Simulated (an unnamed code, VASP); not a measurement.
This is a calculation of Si for the unnamed code.

The input input.yaml:

```yaml
crystal:
  lattice:
    - [0.0, 2.6775142151, 4.6739943955]
    - [2.4383097482, 0.0, 4.6739943955]
    - [2.4383097482, 2.6775142151, 0.0]
  atoms:
    - { symbol: Si, position: [0.2202307, 0.2202307, 0.7797693] }
    - { symbol: Si, position: [0.7797693, 0.7797693, 0.2202307] }
    - { symbol: Si, position: [0.27260572, 0.72739428, 0.27260572] }
    - { symbol: Si, position: [0.72739428, 0.27260572, 0.72739428] }
hamiltonian:
  xc: r2scan
  pseudopotentials: { kind: paw }
kpoints:
  mp_grid: { grid: [8, 8, 8] }
scf:
  occupations: { method: fermi_dirac, width: 0.05 }
output:
  forces: true
  stress: true
  eigenvalues: true
```

Potentials or basis: unnamed-code PAW.

Command:

```bash
$ dft run input.yaml --threads 2 --pin off --max-ram 5632MiB --backend cpu --events-out ev --progress --plain --runs-dir out
```

Translate it to VASP 6.6.1. Potentials there: VASP PAW PBE potentials, release 64 (Si).

As run (the cutoff follows the program's own potentials):

Contents of POSCAR:

```
Si
1.0
    0.0000000000      2.6775142151      4.6739943955
    2.4383097482      0.0000000000      4.6739943955
    2.4383097482      2.6775142151      0.0000000000
Si
4
Direct
    0.2202307000      0.2202307000      0.7797693000
    0.7797693000      0.7797693000      0.2202307000
    0.2726057200      0.7273942800      0.2726057200
    0.7273942800      0.2726057200      0.7273942800
```

The input INCAR.step1:

```
PREC = Accurate
ENCUT = 520
ISMEAR = -1
SIGMA = 0.05
LREAL = F
LASPH = T
NELM = 100
NBANDS = 16
GGA = PE
ALGO = Normal
EDIFF = 1E-4
LWAVE = T
LCHARG = F
```

INCAR.step2

```
PREC = Accurate
ENCUT = 520
EDIFF = 1E-7
ISMEAR = -1
SIGMA = 0.05
LREAL = F
LASPH = T
NELM = 100
ALGO = Normal
ISIF = 2
LWAVE = F
LCHARG = F
METAGGA = R2SCAN
LMIXTAU = T
NBANDS = 16
ISTART = 1
```

File KPOINTS:

```
regular mesh
0
Gamma
  8 8 8
```

Potentials or basis: VASP PAW PBE potentials, release 64 (Si).

Run with:

```console
$ cat potpaw_PBE.64/Si/POTCAR > POTCAR
$ cp INCAR.step1 INCAR
$ mpirun -np 1 vasp_std > vasp.out
$ cp INCAR.step2 INCAR
$ mpirun -np 1 vasp_std > vasp.out
```

Both were run:

|  | VASP | unnamed code | unnamed code less VASP |
| --- | --- | --- | --- |
| gap on the k mesh at the Fermi level (eV) | none | none | - |
| pressure (GPa) | 0.2 | 0.3 | +0.11 |
| traceless stress, the component that is largest in VASP (GPa) | -0.55 | -0.61 | -0.058 |
| rms of the force components (eV/Å) | 0.022 | 0.027 | +0.0048 |

VASP's potentials were made for PBE, not for r2SCAN. Atom by atom the forces differ by 0.005 eV/Å (rms over components). A gap of «none» marks a metal or a gap that the smearing closes.

Time and hardware:

|  | unnamed code | VASP |
| --- | --- | --- |
| wall time | 7.7 s | not given |
| run on | 2 threads | 1 core |
| processor | AMD EPYC 7R43 (Zen 3) | AMD EPYC 9R45 (Zen 5) |
| launch command | `dft run input.yaml --threads 2 --pin off --max-ram 5632MiB --backend cpu --events-out ev --progress --plain --runs-dir out` | `mpirun -np 1 vasp_std > vasp.out` |

Each time is that of a single run on a host shared with other jobs, which can slow it. A time includes anything else that the run computed. The unnamed code was a development build. These times show the scale of the cost.
